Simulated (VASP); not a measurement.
# Ta3Si (R-3) in VASP: further runs, part 2 of 2

VASP 6.6.1. Earlier steps stand in the parts before.

**3. Single point, PBE**

This run uses another cell than the first one, of 18.65 Å³/atom, 1.071 times its volume.

File INCAR:

```
SYSTEM = Ta3Si
ALGO = Normal
EDIFF = 1E-7
ENCUT = 520
GGA = PE
ISIF = 2
ISMEAR = 0
LASPH = .TRUE.
LCHARG = .FALSE.
LREAL = .FALSE.
LWAVE = .FALSE.
NBANDS = 47
NELM = 100
PREC = Accurate
SIGMA = 0.1
```

File KPOINTS:

```
k-points
0
G
  9 9 9
  0 0 0
```

File POSCAR:

```
Ta3Si
1.0
    2.7729817728      1.6009817730      5.6003682673
   -2.7729817728      1.6009817730      5.6003682673
    0.0000000000     -3.2019635460      5.6003682673
Ta Si
6 2
Direct
    0.2187084888      0.5795663205      0.8921141938
    0.5795663205      0.8921141938      0.2187084888
    0.8921141938      0.2187084888      0.5795663205
    0.7812915112      0.4204336795      0.1078858062
    0.4204336795      0.1078858062      0.7812915112
    0.1078858062      0.7812915112      0.4204336795
    0.6678959719      0.6678959719      0.6678959719
    0.3321040281      0.3321040281      0.3321040281
```

Potentials or basis: VASP PAW PBE potentials, release 64 (Ta_pv, Si).

The run is started by

```sh
> cat potpaw_PBE.64/Ta_pv/POTCAR potpaw_PBE.64/Si/POTCAR > POTCAR
> mpirun -np 1 vasp_std > vasp.out
```

OUTCAR:

```text
SYSTEM = Ta3Si
   EDIFF = 1E-7
   ENCUT = 520
   GGA = PE
   ISIF = 2
   ISMEAR = 0
   LASPH = .TRUE.
   LREAL = .FALSE.
   NELM = 100
   PREC = Accurate

 ion  position               nearest neighbor table
   1  0.219  0.580  0.892-   7 2.56   8 2.56   4 2.80   5 2.84   6 2.84   3 3.07   2 3.07   3 3.24
                             2 3.24   2 3.30   3 3.30
   2  0.580  0.892  0.219-   7 2.56   8 2.56   5 2.80   4 2.84   6 2.84   1 3.07   3 3.07   3 3.24
                             1 3.24   1 3.30   3 3.30
   3  0.892  0.219  0.580-   7 2.56   8 2.56   6 2.80   5 2.84   4 2.84   1 3.07   2 3.07   1 3.24
                             2 3.24   2 3.30   1 3.30
[... 1421 lines left out ...]
  in kB        0.6610912      0.6610912      0.2279484     -0.0000015      0.0000000     -0.0000000
  external PRESSURE =       0.5167103 kB  Pullay stress =       0.0000000 kB

 VOLUME and BASIS-vectors are now :
 -----------------------------------------------------------------------------
  energy-cutoff  :      520.00
  volume of cell :      149.18
      direct lattice vectors                 reciprocal lattice vectors
     2.772981773  1.600981773  5.600368267     0.180311319  0.104102788  0.059519895
    -2.772981773  1.600981773  5.600368267    -0.180311319  0.104102788  0.059519895
     0.000000000 -3.201963546  5.600368267     0.000000000 -0.208205577  0.059519895

 POSITION                                       TOTAL-FORCE (eV/Angst)
 -----------------------------------------------------------------------------------
     -1.00065     -1.57849      9.46680        -0.006669      0.000426     -0.016483
     -0.86669      1.65584      9.46680         0.003704      0.005563     -0.016483
      1.86734     -0.07734      9.46680         0.002966     -0.005989     -0.016483
      1.00065      1.57849      7.33430         0.006669     -0.000426      0.016483
      0.86669     -1.65584      7.33430        -0.003704     -0.005563      0.016483
     -1.86734      0.07734      7.33430        -0.002966      0.005989      0.016483
      0.00000      0.00000     11.22139         0.000000      0.000000      0.000373
      0.00000      0.00000      5.57971         0.000000      0.000000     -0.000373
 -----------------------------------------------------------------------------------
    total drift:                                0.000000     -0.000000     -0.000000

  FREE ENERGIE OF THE ION-ELECTRON SYSTEM (eV)
  ---------------------------------------------------
  free  energy   TOTEN  =       -80.1271267701 eV

  energy  without entropy=      -80.0822035553  energy(sigma->0) =      -80.10466516
```

OSZICAR:

```text
N       E                     dE             d eps       ncg     rms          rms(c)
DAV:   1     0.693239633407E+03    0.69324E+03   -0.40124E+04 11934   0.157E+03
DAV:   2    -0.489808281742E+02   -0.74222E+03   -0.72364E+03 12852   0.454E+02
DAV:   3    -0.835686304498E+02   -0.34588E+02   -0.33287E+02 15129   0.835E+01
DAV:   4    -0.845966630835E+02   -0.10280E+01   -0.10108E+01 14548   0.127E+01
DAV:   5    -0.846231856851E+02   -0.26523E-01   -0.26455E-01 14676   0.187E+00    0.319E+01
DAV:   6    -0.807604652809E+02    0.38627E+01   -0.99146E+00 13448   0.137E+01    0.145E+01
DAV:   7    -0.801455138140E+02    0.61495E+00   -0.31421E+00 13758   0.804E+00    0.336E+00
DAV:   8    -0.801338394289E+02    0.11674E-01   -0.22908E-01 14584   0.193E+00    0.104E+00
DAV:   9    -0.801270820959E+02    0.67573E-02   -0.28367E-02 14198   0.875E-01    0.314E-01
DAV:  10    -0.801271023795E+02   -0.20284E-04   -0.26131E-03 13952   0.234E-01    0.128E-01
DAV:  11    -0.801271209719E+02   -0.18592E-04   -0.30139E-04 15581   0.871E-02    0.523E-02
DAV:  12    -0.801271320868E+02   -0.11115E-04   -0.59111E-05 14301   0.344E-02    0.164E-02
DAV:  13    -0.801271272473E+02    0.48395E-05   -0.70269E-06 14293   0.135E-02    0.595E-03
DAV:  14    -0.801271266491E+02    0.59827E-06   -0.36939E-07 11873   0.251E-03    0.906E-04
DAV:  15    -0.801271267732E+02   -0.12410E-06   -0.53921E-08  8500   0.116E-03    0.482E-04
DAV:  16    -0.801271267701E+02    0.30113E-08   -0.10869E-08  8451   0.526E-04
   1 F= -.80127127E+02 E0= -.80104665E+02  d E =-.449232E-01
```

Run time: 20 min. Hardware: 1 thread of Intel Xeon Platinum 8375C at 2.90GHz (Ice Lake), shared host; peak memory 0.77 GiB.

Results:

```
Free energy            : -80.1271 eV
Pressure               : 0.1 GPa
Largest force          : 0.018 eV/Å
Band gap on the k mesh : zero (band 37 reaches 5.98 eV, above the bottom of band 38 at 5.72 eV)
```

Forces in eV/Å, atoms in the order of the input:
```
Ta  -0.007  0.000 -0.016
Ta   0.004  0.006 -0.016
Ta   0.003 -0.006 -0.016
Ta   0.007  0.000  0.016
Ta  -0.004 -0.006  0.016
Ta  -0.003  0.006  0.016
Si   0.000  0.000  0.000
Si   0.000  0.000  0.000
```

Levels at points of the mesh, in eV from the Fermi level:
```tsv
k point	band 34	band 35	band 36	band 37	band 38	band 39	band 40	band 41
(0.00, 0.00, 0.00)	-1.23	-1.16	-0.19	-0.19	-0.12	-0.12	1.22	1.79
```

Caveat: spin-orbit coupling is left out, which moves the levels of the heavy elements.
